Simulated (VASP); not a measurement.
# InP (F-43m) in VASP: single point with LDA

Aim: the single point of InP with LDA.

Program: VASP 6.6.1. These are calculated values, not measurements. Logs are shortened: lines on timing, memory, paths and dates and some standing lists are left out, and cuts for length are marked.

## (1) The cell of the first run

Symmetry: F-43m, No. 216, cubic system. Conventional cell: a = 5.828 Å, b = 5.828 Å, c = 5.828 Å, α = 90.00°, β = 90.00°, γ = 90.00°. In (site symmetry -43m) has 4 P at 2.52 Å within 3.3 Å. P (site symmetry -43m) has 4 In at 2.52 Å within 3.3 Å.

## (2) Single point, LDA

Contents of INCAR:

```
PREC = Accurate
ENCUT = 500
EDIFF = 1E-6
ISMEAR = 0
SIGMA = 0.01
LREAL = False
LASPH = True
NELM = 120
ALGO = Normal
ISIF = 2
LWAVE = False
LCHARG = False
GGA = CA
NBANDS = 16
GGA_COMPAT = False
```

Contents of KPOINTS:

```
Automatic mesh
0
Gamma
  10 10 10
```

Contents of POSCAR:

```
InP
1.0
    0.0000000000      2.9140195494      2.9140195494
    2.9140195494      0.0000000000      2.9140195494
    2.9140195494      2.9140195494      0.0000000000
In P
1 1
Direct
    0.0000000000      0.0000000000      0.0000000000
    0.7500000000      0.7500000000      0.7500000000
```

Potentials or basis: VASP PAW LDA potentials, release 64 (In_d, P).

Started as:

```bash
$ cat potpaw_LDA.64/In_d/POTCAR potpaw_LDA.64/P/POTCAR > POTCAR
$ mpirun -np 1 vasp_std > vasp.out
```

OUTCAR:

```text
PREC = Accurate
   ENCUT = 500
   EDIFF = 1E-6
   ISMEAR = 0
   LREAL = False
   LASPH = True
   NELM = 120
   ISIF = 2
   GGA = CA

 ion  position               nearest neighbor table
   1  0.000  0.000  0.000-   2 2.52   2 2.52   2 2.52   2 2.52
   2  0.750  0.750  0.750-   1 2.52   1 2.52   1 2.52   1 2.52

  LATTYP: Found a face centered cubic cell.
 ALAT       =     5.8280390988

  Lattice vectors:

 A1 = (   0.0000000000,   2.9140195494,   2.9140195494)
 A2 = (   2.9140195494,   0.0000000000,   2.9140195494)
 A3 = (   2.9140195494,   2.9140195494,   0.0000000000)

Analysis of symmetry for initial positions (statically):
=====================================================================
 Subroutine PRICEL returns:
 Original cell was already a primitive cell.

 Routine SETGRP: Setting up the symmetry group for a
 face centered cubic supercell.

 Subroutine GETGRP returns: Found 24 space group operations
 (whereof 24 operations were pure point group operations)
 out of a pool of 48 trial point group operations.

The static configuration has the point symmetry T_d .

Analysis of symmetry for dynamics (positions and initial velocities):
=====================================================================
 Subroutine PRICEL returns:
 Original cell was already a primitive cell.

 Routine SETGRP: Setting up the symmetry group for a
 face centered cubic supercell.

 Subroutine GETGRP returns: Found 24 space group operations
 (whereof 24 operations were pure point group operations)
 out of a pool of 48 trial point group operations.

The dynamic configuration has the point symmetry T_d .

 Subroutine INISYM returns: Found 24 space group operations
 (whereof 24 operations are pure point group operations),
 and found     1 'primitive' translations

----------------------------------------------------------------------------------------

                                     Primitive cell

  volume of cell :      49.4889

  direct lattice vectors                    reciprocal lattice vectors
     0.000000000  2.914019549  2.914019549    -0.171584298  0.171584298  0.171584298
     2.914019549  0.000000000  2.914019549     0.171584298 -0.171584298  0.171584298
     2.914019549  2.914019549  0.000000000     0.171584298  0.171584298 -0.171584298

  length of vectors
     4.121045968  4.121045968  4.121045968     0.297192723  0.297192723  0.297192723

  position of ions in fractional coordinates (direct lattice)
     0.000000000  0.000000000  0.000000000
     0.750000000  0.750000000  0.750000000

  ion indices of the primitive-cell ions
   primitive index   ion index
                 1           1
                 2           2

----------------------------------------------------------------------------------------

 KPOINTS: Automatic mesh

Automatic generation of k-mesh.
 Grid dimensions read from file:
 generate k-points for:   10   10   10

 Generating k-lattice:

  Cartesian coordinates                     Fractional coordinates (reciprocal lattice)
    -0.017158430  0.017158430  0.017158430     0.100000000  0.000000000  0.000000000
     0.017158430 -0.017158430  0.017158430     0.000000000  0.100000000  0.000000000
     0.017158430  0.017158430 -0.017158430     0.000000000  0.000000000  0.100000000

  Length of vectors
     0.029719272  0.029719272  0.029719272

  Shift w.r.t. Gamma in fractional coordinates (k-lattice)
     0.000000000  0.000000000  0.000000000

 Subroutine IBZKPT returns following result:
 ===========================================

 Found     47 irreducible k-points:

 Following reciprocal coordinates:
            Coordinates               Weight
  0.000000  0.000000  0.000000      1.000000
  0.100000  0.000000  0.000000      8.000000
  0.200000  0.000000  0.000000      8.000000
  0.300000  0.000000  0.000000      8.000000
  0.400000  0.000000  0.000000      8.000000
  0.500000  0.000000  0.000000      4.000000
[... 16 lines left out ...]
  0.300000  0.300000  0.000000      6.000000
  0.400000  0.300000  0.000000     24.000000
 [... further k-points ...]
   k-points           NKPTS =     47   k-points in BZ     NKDIM =     47   number of bands    NBANDS=     16
   number of dos      NEDOS =    301   number of ions     NIONS =      2
   total plane-waves  NPLWV =  27000
   dimension x,y,z NGX =    30 NGY =   30 NGZ =   30
   dimension x,y,z NGXF=    60 NGYF=   60 NGZF=   60
   ions per type =               1   1
   NGX,Y,Z   is equivalent  to a cutoff of  12.10, 12.10, 12.10 a.u.
   NGXF,Y,Z  is equivalent  to a cutoff of  24.20, 24.20, 24.20 a.u.
 SYSTEM =  unknown system
   PREC   = accura    normal or accurate (medium, high low for compatibility)
   ISTART =      0    job   : 0-new  1-cont  2-samecut
   ICHARG =      2    charge: 1-file 2-atom 10-const
   ISPIN  =      1    spin polarized calculation?
   LNONCOLLINEAR =      F non collinear calculations
   LSORBIT =      F    spin-orbit coupling
   LASPH  =      T    aspherical Exc in radial PAW
   ENCUT  =  500.0 eV  36.75 Ry    6.06 a.u.   7.51  7.51  7.51*2*pi/ulx,y,z
   NELM   =    120;   NELMIN=  2; NELMDL= -5     # of ELM steps
   EDIFF  = 0.1E-05   stopping-criterion for ELM
   LREAL  =      F    real-space projection
   EDIFFG = 0.1E-04   stopping-criterion for IOM
   NSW    =      0    number of steps for IOM
   IBRION =     -1    ionic relax: 0-MD 1-quasi-New 2-CG
   NFREE  =      0    steps in history (QN), initial steepest desc. (CG)
   ISIF   =      2    stress and relaxation
   ISYM   =      2    0-nonsym 1-usesym 2-fastsym
   POTIM  = 0.5000    time-step for ionic-motion
   TEBEG  =    0.0;   TEEND  =   0.0 temperature during run
   PSTRESS=    0.0 pullay stress
   NELECT =      18.0000    total number of electrons
   NUPDOWN=      -1.0000    fix difference up-down
   EMIN   =  10.00;   EMAX   =-10.00  energy-range for DOS
   EFERMI =   0.00;   METHOD = LEGACY
   ISMEAR =     0;   SIGMA  =   0.01  broadening in eV -4-tet -1-fermi 0-gaus
   EFERMI_NEDOS =   21; number of points for ismear=-14 and -15
   IALGO  =     38    algorithm
   IMIX   =      4    mixing-type and parameters
     AMIX     =   0.40;   BMIX     =  1.00
     AMIX_MAG =   1.60;   BMIX_MAG =  1.00
  volume/ion in A,a.u.               =      24.74       166.98
  Fermi-wavevector in a.u.,A,eV,Ry     =   1.168593  2.208320 18.580240  1.365609
  Thomas-Fermi vector in A             =   2.305077
   LORBIT       =      0    0 simple, 1 ext, 2 COOP (PROOUT), +10 PAW based schemes
   GGA     = CA    functional components
   LHFCALC =     F    Hartree Fock is set to
   AEXX    =    0.0000 exact exchange contribution
   IVDW    =     0    specifies the selected vdW correction
   LEPSILON=     F    determine dielectric tensor
   LRPA    =     F    only Hartree local field effects (RPA)
 non-spin polarized calculation
 Gauss-broadening in eV      SIGMA  =   0.01
  energy-cutoff  :      500.00
  volume of cell :       49.49
 maximum number of plane-waves:      1279
   NGX = 15   NGY = 15   NGZ = 15

 number of electron      18.0000011 magnetization

 Free energy of the ion-electron system (eV)
  ---------------------------------------------------
  ext. energy  EPLUGINS =         0.00000000
  ---------------------------------------------------
  free energy    TOTEN  =        -9.67416471 eV

  energy without entropy =       -9.67416471  energy(sigma->0) =       -9.67416471

 E-fermi :   5.2975     XC(G=0):  -9.6841

 val. band max:        5.1967287327   @ k =   0.0000   0.0000   0.0000
 cond. band min:       5.7994522941   @ k =   0.0000   0.0000   0.0000
 fundamental gap:      0.6027235614
 Fermi energy:         5.2975346646

 k-point     1 :       0.0000    0.0000    0.0000
  band No.  band energies     occupation
      1      -9.0259      2.00000
      2      -9.0259      2.00000
      3      -9.0259      2.00000
      4      -8.8621      2.00000
      5      -8.8621      2.00000
      6      -6.4663      2.00000
[... 8 lines left out ...]
     15      14.6752      0.00000
     16      14.6752      0.00000

 k-point     2 :       0.1000    0.0000    0.0000
  band No.  band energies     occupation
      1      -9.0393      2.00000
      2      -9.0206      2.00000
      3      -9.0206      2.00000
      4      -8.8622      2.00000
      5      -8.8622      2.00000
      6      -6.3473      2.00000
[... 8 lines left out ...]
     15      14.1385      0.00000
     16      14.1459      0.00000

 k-point     3 :       0.2000    0.0000    0.0000
  band No.  band energies     occupation
      1      -9.0729      2.00000
      2      -9.0078      2.00000
      3      -9.0078      2.00000
      4      -8.8611      2.00000
      5      -8.8611      2.00000
      6      -6.0049      2.00000
[... 8 lines left out ...]
     15      13.6971      0.00000
     16      14.3756      0.00000

 k-point     4 :       0.3000    0.0000    0.0000
  band No.  band energies     occupation
      1      -9.1120      2.00000
      2      -8.9947      2.00000
      3      -8.9947      2.00000
      4      -8.8569      2.00000
      5      -8.8569      2.00000
      6      -5.4898      2.00000
[... 8 lines left out ...]
     15      13.9894      0.00000
     16      13.9894      0.00000

 k-point     5 :       0.4000    0.0000    0.0000
  band No.  band energies     occupation
      1      -9.1421      2.00000
      2      -8.9866      2.00000
      3      -8.9866      2.00000
      4      -8.8508      2.00000
      5      -8.8508      2.00000
      6      -4.9338      2.00000
[... 8 lines left out ...]
     15      14.9716      0.00000
     16      14.9716      0.00000

 k-point     6 :       0.5000    0.0000    0.0000
  band No.  band energies     occupation
      1      -9.1532      2.00000
      2      -8.9842      2.00000
      3      -8.9842      2.00000
      4      -8.8478      2.00000
      5      -8.8478      2.00000
      6      -4.6561      2.00000
[... 8 lines left out ...]
     15      15.8395      0.00000
     16      15.8395      0.00000

 k-point     7 :       0.1000    0.1000    0.0000
  band No.  band energies     occupation
      1      -9.0492      2.00000
      2      -9.0156      2.00000
      3      -9.0156      2.00000
      4      -8.8664      2.00000
      5      -8.8585      2.00000
      6      -6.3080      2.00000
[... 8 lines left out ...]
     15      14.4024      0.00000
     16      14.7654      0.00000

 k-point     8 :       0.2000    0.1000    0.0000
  band No.  band energies     occupation
      1      -9.0769      2.00000
      2      -9.0050      2.00000
      3      -9.0026      2.00000
      4      -8.8700      2.00000
      5      -8.8550      2.00000
      6      -6.0406      2.00000
[... 8 lines left out ...]
     15      14.5270      0.00000
     16      15.1768      0.00000

 k-point     9 :       0.3000    0.1000    0.0000
  band No.  band energies     occupation
      1      -9.1107      2.00000
      2      -8.9938      2.00000
      3      -8.9885      2.00000
      4      -8.8697      2.00000
      5      -8.8506      2.00000
      6      -5.5806      2.00000
[... 8 lines left out ...]
     15      14.6145      0.00000
     16      14.8624      0.00000
[... 172 lines left out ...]
 k-point    19 :       0.5000    0.2000    0.0000
  band No.  band energies     occupation
      1      -9.1661      2.00000
      2      -8.9703      2.00000
      3      -8.9574      2.00000
      4      -8.8741      2.00000
      5      -8.8425      2.00000
      6      -4.4832      2.00000
[... 8 lines left out ...]
     15      15.9243      0.00000
     16      16.4863      0.00000

 k-point    20 :      -0.4000    0.2000    0.0000
  band No.  band energies     occupation
      1      -9.1628      2.00000
      2      -8.9737      2.00000
      3      -8.9603      2.00000
      4      -8.8637      2.00000
      5      -8.8513      2.00000
      6      -4.4019      2.00000
[... 8 lines left out ...]
     15      14.6449      0.00000
     16      16.2503      0.00000

 k-point    21 :      -0.3000    0.2000    0.0000
  band No.  band energies     occupation
      1      -9.1470      2.00000
      2      -8.9780      2.00000
      3      -8.9700      2.00000
      4      -8.8621      2.00000
      5      -8.8562      2.00000
      6      -4.7894      2.00000
[... 8 lines left out ...]
     15      15.3754      0.00000
     16      16.5814      0.00000

 k-point    22 :      -0.2000    0.2000    0.0000
  band No.  band energies     occupation
      1      -9.1225      2.00000
      2      -8.9858      2.00000
      3      -8.9845      2.00000
      4      -8.8676      2.00000
      5      -8.8535      2.00000
      6      -5.3162      2.00000
[... 8 lines left out ...]
     15      15.4037      0.00000
     16      16.4372      0.00000

 k-point    23 :       0.3000    0.3000    0.0000
  band No.  band energies     occupation
      1      -9.1635      2.00000
      2      -8.9536      2.00000
      3      -8.9536      2.00000
      4      -8.8973      2.00000
      5      -8.8374      2.00000
      6      -5.1668      2.00000
[... 8 lines left out ...]
     15      15.4107      0.00000
     16      18.0296      0.00000

 k-point    24 :       0.4000    0.3000    0.0000
  band No.  band energies     occupation
      1      -9.1840      2.00000
      2      -8.9439      2.00000
      3      -8.9401      2.00000
      4      -8.9012      2.00000
      5      -8.8334      2.00000
      6      -4.7259      2.00000
[... 8 lines left out ...]
     15      15.8314      0.00000
     16      17.8974      0.00000

 [... further k-points ...]

------------------------ aborting loop because EDIFF is reached ----------------------------------------

  FORCE on cell =-STRESS in cart. coord.  units (eV):
  Direction    XX          YY          ZZ          XY          YZ          ZX
  --------------------------------------------------------------------------------------
  -------------------------------------------------------------------------------------
  Total       -0.0076065     -0.0076065     -0.0076065      0.0000000     -0.0000000      0.0000000
  in kB       -0.2462562     -0.2462562     -0.2462562      0.0000000     -0.0000000      0.0000000
  external PRESSURE =      -0.2462562 kB  Pullay stress =       0.0000000 kB

 VOLUME and BASIS-vectors are now :
 -----------------------------------------------------------------------------
  energy-cutoff  :      500.00
  volume of cell :       49.49
      direct lattice vectors                 reciprocal lattice vectors
     0.000000000  2.914019549  2.914019549    -0.171584298  0.171584298  0.171584298
     2.914019549  0.000000000  2.914019549     0.171584298 -0.171584298  0.171584298
     2.914019549  2.914019549  0.000000000     0.171584298  0.171584298 -0.171584298

 POSITION                                       TOTAL-FORCE (eV/Angst)
 -----------------------------------------------------------------------------------
      0.00000      0.00000      0.00000        -0.000000      0.000000      0.000000
      4.37103      4.37103      4.37103         0.000000     -0.000000     -0.000000
 -----------------------------------------------------------------------------------
    total drift:                                0.000000      0.000000      0.000000

  FREE ENERGIE OF THE ION-ELECTRON SYSTEM (eV)
  ---------------------------------------------------
  free  energy   TOTEN  =        -9.6741647113 eV

  energy  without entropy=       -9.6741647113  energy(sigma->0) =       -9.67416471
```

Wall time 22 s (1 thread of Intel Xeon (Emerald Rapids), shared host); peak memory 0.17 GiB.

Results:

```yaml
Free_energy: -9.6742 eV
Pressure: 0.0 GPa
Band_gap_on_the_k_mesh: 0.60 eV
```

Caveat: semilocal functionals underestimate gaps, and a narrow one can read as zero; spin-orbit coupling is left out, which moves the levels of the heavy elements.
